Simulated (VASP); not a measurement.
# Mo4CS8F3 in VASP: single point with PBE+D3(BJ)

Aim: the single point of Mo4CS8F3 with PBE+D3(BJ).

Program: VASP 6.6.1. These are calculated values, not measurements. Logs are shortened: lines on timing, memory, paths and dates and some standing lists are left out, and cuts for length are marked.

**1. The cell of the first run**

The cell holds a slab with vacuum, 16 atoms: a = 6.306 Å, b = 6.306 Å, c = 21.582 Å, α = 90.00°, β = 90.00°, γ = 120.00°.

**2. Single point, PBE+D3(BJ), collinear spin**

INCAR reads:

```
SYSTEM = Mo4CS8F3
  ALGO = Normal
  DIPOL = 0.5 0.5 0.496
  EDIFF = 1E-6
  ENCUT = 520
  GGA = PE
  GGA_COMPAT = .False.
  IDIPOL = 3
  ISIF = 2
  ISMEAR = 0
  ISPIN = 2
  IVDW = 12
  LASPH = .True.
  LCHARG = .False.
  LDIPOL = .True.
  LMAXMIX = 4
  LORBIT = 11
  LREAL = .False.
  LWAVE = .False.
  MAGMOM = 0 0 0 0 0 0 0 0 0 0 0 0 1 0 0 0
  NBANDS = 82
  NELM = 200
  NELMDL = -8
  PREC = Accurate
  SIGMA = 0.05
```

KPOINTS reads:

```
k-points
0
Gamma
  3 3 1
  0 0 0
```

POSCAR reads:

```
Mo4CS8F3
1.0
    6.3058975174      0.0000000000      0.0000000000
   -3.1529487587      5.4610674438      0.0000000000
    0.0000000000      0.0000000000     21.5821191882
S Mo C F
8 4 1 3
Direct
    0.6666666667      0.3333333333      0.3706772227
    0.6666666667      0.8333333333      0.3706772227
    0.1666666667      0.3333333333      0.3706772227
    0.1666666667      0.8333333333      0.3706772227
    0.6667924065      0.3332335883      0.5158659766
    0.6667664117      0.8335588182      0.5158659766
    0.1664411818      0.3332075935      0.5158659766
    0.1666666667      0.8333333333      0.5161340405
    0.3332873913      0.1665667909      0.4433844201
    0.3332793996      0.6667126087      0.4433844201
    0.8333333333      0.1666666667      0.4431541891
    0.8334332091      0.6667206004      0.4433844201
    0.5000000000      0.5000000000      0.6415581134
    0.3863578799      0.2678528912      0.6602725011
    0.7321471088      0.6185049886      0.6602725011
    0.3814950114      0.6136421201      0.6602725011
```

Potentials or basis: VASP PAW PBE potentials, release 64 (S, Mo_sv, C, F).

Started as:

```console
$ cat potpaw_PBE.64/S/POTCAR potpaw_PBE.64/Mo_sv/POTCAR potpaw_PBE.64/C/POTCAR potpaw_PBE.64/F/POTCAR > POTCAR
$ mpirun -np 1 vasp_std > vasp.out
```

OUTCAR:

```text
SYSTEM = Mo4CS8F3
   EDIFF = 1E-6
   ENCUT = 520
   GGA = PE
   ISIF = 2
   ISMEAR = 0
   ISPIN = 2
   IVDW = 12
   LASPH = .True.
   LORBIT = 11
   LREAL = .False.
   NELM = 200
   NELMDL = -8
   PREC = Accurate
 IVDW          = 12

 ion  position               nearest neighbor table
   1  0.667  0.333  0.371-  11 2.40   9 2.40  12 2.40
   2  0.667  0.833  0.371-  11 2.40  12 2.40  10 2.40
   3  0.167  0.333  0.371-  11 2.40  10 2.40   9 2.40
   4  0.167  0.833  0.371-  10 2.40  12 2.40   9 2.40
   5  0.667  0.333  0.516-  12 2.40   9 2.40  11 2.40
   6  0.667  0.834  0.516-  10 2.40  12 2.40  11 2.40
   7  0.166  0.333  0.516-   9 2.40  10 2.40  11 2.40
   8  0.167  0.833  0.516-  10 2.40  12 2.40   9 2.40
   9  0.333  0.167  0.443-   7 2.40   5 2.40   4 2.40   8 2.40   1 2.40   3 2.40  12 3.15  10 3.15
                            11 3.15  11 3.15  10 3.15  12 3.15
  10  0.333  0.667  0.443-   6 2.40   7 2.40   4 2.40   8 2.40   3 2.40   2 2.40  12 3.15   9 3.15
                            11 3.15  11 3.15  12 3.15   9 3.15
  11  0.833  0.167  0.443-   1 2.40   3 2.40   2 2.40   5 2.40   7 2.40   6 2.40   9 3.15  10 3.15
                            12 3.15  12 3.15  10 3.15   9 3.15
  12  0.833  0.667  0.443-   5 2.40   6 2.40   4 2.40   8 2.40   2 2.40   1 2.40  10 3.15   9 3.15
                            11 3.15  11 3.15  10 3.15   9 3.15
  13  0.500  0.500  0.642-  16 1.33  15 1.33  14 1.33
  14  0.386  0.268  0.660-  13 1.33
  15  0.732  0.619  0.660-  13 1.33
  16  0.381  0.614  0.660-  13 1.33

  LATTYP: Found a hexagonal cell.
 ALAT       =     6.3058975174
 C/A-ratio  =     3.4225293273

  Lattice vectors:

 A1 = (   6.3058975174,   0.0000000000,   0.0000000000)
 A2 = (  -3.1529487587,   5.4610674438,   0.0000000000)
 A3 = (   0.0000000000,   0.0000000000,  21.5821191882)

Analysis of symmetry for initial positions (statically):
=====================================================================
 Subroutine PRICEL returns:
 Original cell was already a primitive cell.

 Routine SETGRP: Setting up the symmetry group for a
 hexagonal supercell.

 Subroutine GETGRP returns: Found  3 space group operations
 (whereof  1 operations were pure point group operations)
 out of a pool of 24 trial point group operations.

The static configuration has the point symmetry C_1 .
 The point group associated with its full space group is C_3 .

Analysis of symmetry for dynamics (positions and initial velocities):
=====================================================================
 Subroutine PRICEL returns:
 Original cell was already a primitive cell.

 Routine SETGRP: Setting up the symmetry group for a
 hexagonal supercell.

 Subroutine GETGRP returns: Found  3 space group operations
 (whereof  1 operations were pure point group operations)
 out of a pool of 24 trial point group operations.

The dynamic configuration has the point symmetry C_1 .
 The point group associated with its full space group is C_3 .

Analysis of structural, dynamic, and magnetic symmetry:
=====================================================================
 Subroutine PRICEL returns:
 Original cell was already a primitive cell.

 Routine SETGRP: Setting up the symmetry group for a
 hexagonal supercell.

 Subroutine GETGRP returns: Found  3 space group operations
 (whereof  1 operations were pure point group operations)
 out of a pool of 24 trial point group operations.

The overall configuration has the point symmetry C_1 .
 The point group associated with its full space group is C_3 .

 Subroutine INISYM returns: Found  3 space group operations
 (whereof  1 operations are pure point group operations),
 and found     1 'primitive' translations

----------------------------------------------------------------------------------------

                                     Primitive cell

  volume of cell :     743.2220

  direct lattice vectors                    reciprocal lattice vectors
[... 82 lines left out ...]
   NGXF,Y,Z  is equivalent  to a cutoff of  25.31, 25.31, 24.96 a.u.
 SYSTEM =  Mo4CS8F3
   PREC   = accura    normal or accurate (medium, high low for compatibility)
   ISTART =      0    job   : 0-new  1-cont  2-samecut
   ICHARG =      2    charge: 1-file 2-atom 10-const
   ISPIN  =      2    spin polarized calculation?
   LNONCOLLINEAR =      F non collinear calculations
   LSORBIT =      F    spin-orbit coupling
   LASPH  =      T    aspherical Exc in radial PAW
   ENCUT  =  520.0 eV  38.22 Ry    6.18 a.u.  11.72 11.72 40.13*2*pi/ulx,y,z
   NELM   =    200;   NELMIN=  2; NELMDL= -8     # of ELM steps
   EDIFF  = 0.1E-05   stopping-criterion for ELM
   LREAL  =      F    real-space projection
   EDIFFG = 0.1E-04   stopping-criterion for IOM
   NSW    =      0    number of steps for IOM
   IBRION =     -1    ionic relax: 0-MD 1-quasi-New 2-CG
   NFREE  =      0    steps in history (QN), initial steepest desc. (CG)
   ISIF   =      2    stress and relaxation
   ISYM   =      2    0-nonsym 1-usesym 2-fastsym
   POTIM  = 0.5000    time-step for ionic-motion
   TEBEG  =    0.0;   TEEND  =   0.0 temperature during run
   PSTRESS=    0.0 pullay stress
   NELECT =     129.0000    total number of electrons
   NUPDOWN=      -1.0000    fix difference up-down
   EMIN   =  10.00;   EMAX   =-10.00  energy-range for DOS
   EFERMI =   0.00;   METHOD = LEGACY
   ISMEAR =     0;   SIGMA  =   0.05  broadening in eV -4-tet -1-fermi 0-gaus
   EFERMI_NEDOS =   21; number of points for ismear=-14 and -15
   IALGO  =     38    algorithm
   IMIX   =      4    mixing-type and parameters
     AMIX     =   0.40;   BMIX     =  1.00
     AMIX_MAG =   1.60;   BMIX_MAG =  1.00
  volume/ion in A,a.u.               =      46.45       313.47
  Fermi-wavevector in a.u.,A,eV,Ry     =   0.913199  1.725695 11.346329  0.833932
  Thomas-Fermi vector in A             =   2.037682
   LORBIT       =     11    0 simple, 1 ext, 2 COOP (PROOUT), +10 PAW based schemes
   GGA     = PE    functional components
   LHFCALC =     F    Hartree Fock is set to
   AEXX    =    0.0000 exact exchange contribution
   IVDW    =    12    specifies the selected vdW correction
   LEPSILON=     F    determine dielectric tensor
   LRPA    =     F    only Hartree local field effects (RPA)
 spin polarized calculation
 Gauss-broadening in eV      SIGMA  =   0.05
  energy-cutoff  :      520.00
  volume of cell :      743.22
 maximum number of plane-waves:     20022
 NGX is ok and might be reduce to    48
   NGX = 23   NGY = 23   NGZ = 81

 dipolmoment           0.000000      0.000000     -0.003929 electrons x Angstroem

 number of electron     128.9999974 magnetization       0.9999998

 dipolmoment           0.000000      0.000000      0.033445 electrons x Angstroem

 Free energy of the ion-electron system (eV)
  ---------------------------------------------------
  ext. energy  EPLUGINS =         0.00000000
  ---------------------------------------------------
  free energy    TOTEN  =      -106.68533735 eV

  energy without entropy =     -106.68533735  energy(sigma->0) =     -106.68533735

 E-fermi :  -1.3561     XC(G=0):  -4.2326

 val. band max:       -1.7653559887   @ k =   0.0000   0.0000   0.0000
 cond. band min:      -0.3793225570   @ k =   0.3333   0.3333   0.0000
 fundamental gap:      1.3860334316
 Fermi energy:        -1.3561285225

 spin component 1

 k-point     1 :       0.0000    0.0000    0.0000
  band No.  band energies     occupation
      1     -62.7430      1.00000
      2     -62.7038      1.00000
      3     -62.6985      1.00000
      4     -62.6985      1.00000
      5     -37.0716      1.00000
      6     -37.0716      1.00000
[... 226 lines left out ...]
     75       0.8974      0.00000
     76       1.1671      0.00000
 Fermi energy:        -1.3561285225

 spin component 2

 k-point     1 :       0.0000    0.0000    0.0000
  band No.  band energies     occupation
      1     -62.7387      1.00000
      2     -62.7002      1.00000
      3     -62.7002      1.00000
      4     -62.6816      1.00000
      5     -37.0689      1.00000
      6     -37.0622      1.00000
[... 226 lines left out ...]
     75       0.9971      0.00000
     76       1.3455      0.00000
 [bands above 76 left out]

------------------------ aborting loop because EDIFF is reached ----------------------------------------

 vacuum level on the upper side and lower side of the slab       (xc-potential included)        -0.044        -0.210

 Edisp (eV)   -4.10434

 E8    (eV) :    -1.7344

  FORCE on cell =-STRESS in cart. coord.  units (eV):
  Direction    XX          YY          ZZ          XY          YZ          ZX
  --------------------------------------------------------------------------------------
  -------------------------------------------------------------------------------------
  Total       0.51258     0.51258    -0.13377    -0.00000     0.00000     0.00000
  in kB       1.10498     1.10498    -0.28837    -0.00000     0.00000     0.00000
  external pressure =        0.64 kB  Pullay stress =        0.00 kB

 VOLUME and BASIS-vectors are now :
 -----------------------------------------------------------------------------
  energy-cutoff  :      520.00
  volume of cell :      743.22
      direct lattice vectors                 reciprocal lattice vectors
     6.305897517  0.000000000  0.000000000     0.158581708  0.091557192  0.000000000
    -3.152948759  5.461067444  0.000000000     0.000000000  0.183114384  0.000000000
     0.000000000  0.000000000 21.582119188     0.000000000  0.000000000  0.046334653

 POSITION                                       TOTAL-FORCE (eV/Angst)
 -----------------------------------------------------------------------------------
      3.15295      1.82036      8.00000        -0.015898      0.009463      0.002404
      1.57647      4.55089      8.00000        -0.000246     -0.018500      0.002404
      0.00000      1.82036      8.00000         0.016144      0.009037      0.002404
     -1.57647      4.55089      8.00000        -0.000000     -0.000000      0.023544
      3.15406      1.81981     11.13348         0.000178     -0.000098     -0.015245
      1.57639      4.55212     11.13348        -0.000004      0.000204     -0.015245
[... 8 lines left out ...]
      2.66673      3.37770     14.25008         0.365448      0.216059      0.139118
      0.47089      3.35114     14.25008        -0.369837      0.208458      0.139118
 -----------------------------------------------------------------------------------
    total drift:                               -0.000001      0.000004     -0.000543

  FREE ENERGIE OF THE ION-ELECTRON SYSTEM (eV)
  ---------------------------------------------------
  free  energy   TOTEN  =      -110.7896820735 eV

  energy  without entropy=     -110.7896820735  energy(sigma->0) =     -110.78968207

 vacuum level on the upper side and lower side of the slab         4.046         3.877

 total charge

# of ion       s       p       d       tot
------------------------------------------
    1        1.363   2.343   0.000   3.707
    2        1.363   2.343   0.000   3.707
    3        1.363   2.343   0.000   3.707
    4        1.363   2.343   0.000   3.707
    5        1.364   2.344   0.000   3.708
    6        1.364   2.344   0.000   3.708
[... 8 lines left out ...]
   15        1.753   4.368   0.000   6.121
   16        1.753   4.368   0.000   6.121
--------------------------------------------------
tot         26.150  58.257  15.827 100.233

 magnetization (x)

# of ion       s       p       d       tot
------------------------------------------
    1        0.000   0.000   0.000   0.000
    2        0.000   0.000   0.000   0.000
    3        0.000   0.000   0.000   0.000
    4        0.000   0.002   0.000   0.002
    5        0.002   0.003   0.000   0.006
    6        0.002   0.003   0.000   0.006
[... 8 lines left out ...]
   15        0.003   0.068   0.000   0.071
   16        0.003   0.068   0.000   0.071
--------------------------------------------------
tot          0.120   0.521   0.034   0.675
```

Run time: 25 min. Hardware: 1 thread of Intel Xeon Platinum 8259CL at 2.50GHz (Skylake/Cascade Lake), shared host; peak memory 1.2 GiB.

What came out:

- Free energy: -110.7897 eV
- Largest force: 0.447 eV/Å
- Band gap on the k mesh: 1.39 eV (least direct gap 1.49 eV)
- Net moment: 1.00 μB per cell
- Site moments: S +0.00, +0.01 (each value once); Mo -0.00, +0.04 (each value once); C +0.40; F +0.07 μB
- Valence electrons inside the program's atomic spheres: S 3.71; Mo 12.47, 12.48 (each value once); C 2.32; F 6.12
- Dispersion energy per atom: -0.257 eV

Forces in eV/Å, atoms in the order of the input:
```
S   -0.016  0.009  0.002
S    0.000 -0.018  0.002
S    0.016  0.009  0.002
S    0.000  0.000  0.024
S    0.000  0.000 -0.015
S    0.000  0.000 -0.015
S    0.000  0.000 -0.015
S    0.000  0.000 -0.010
Mo   0.000  0.004  0.000
Mo   0.003 -0.002  0.000
Mo   0.000  0.000  0.000
Mo  -0.003 -0.002  0.000
C    0.000  0.000 -0.394
F    0.004 -0.425  0.139
F    0.365  0.216  0.139
F   -0.370  0.208  0.139
```
